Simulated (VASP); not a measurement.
Crystal: CaF2.

```
CELL_PARAMETERS angstrom
0.00000 2.71067 2.71067
2.71067 0.00000 2.71067
2.71067 2.71067 0.00000
ATOMIC_POSITIONS crystal
Ca 0.00000 0.00000 0.00000
F 0.25000 0.25000 0.25000
F 0.75000 0.75000 0.75000
```

Base run:

```yaml
Program: VASP 6.6.1
Functional: PBEsol
Potentials_or_basis: VASP PAW PBE potentials, release 64 (Ca_sv, F)
Cutoff: 600 eV
k_mesh: 8 × 8 × 8
Occupations: fermi-dirac, width 0.05 eV
Spin: no spin polarisation
```

Its results: band gap on the k mesh 7.22 eV (least direct gap 7.49 eV); pressure 0.2 GPa.

Problem. The run is repeated on the same cell with these changes: functional from PBEsol to r2SCAN; cutoff from 600 eV to 660 eV. What comes out?

Solution. Band gap on the k mesh 8.09 eV (least direct gap 8.35 eV); pressure 1.3 GPa.

Caveats: the PAW data sets were made with another functional, which shifts forces and pressure a little.

A k mesh can miss the band edges.

Wall times with 3 atoms in the input: PBEsol single point, 21 s; r2SCAN single point, 86 s. They ran on one MPI rank of AMD EPYC 7R13 (Zen 3). Launch command: `mpirun -np 1 vasp_std > vasp.out`. This isn't a like-for-like benchmark. The hosts were shared with other jobs, which can slow a run.
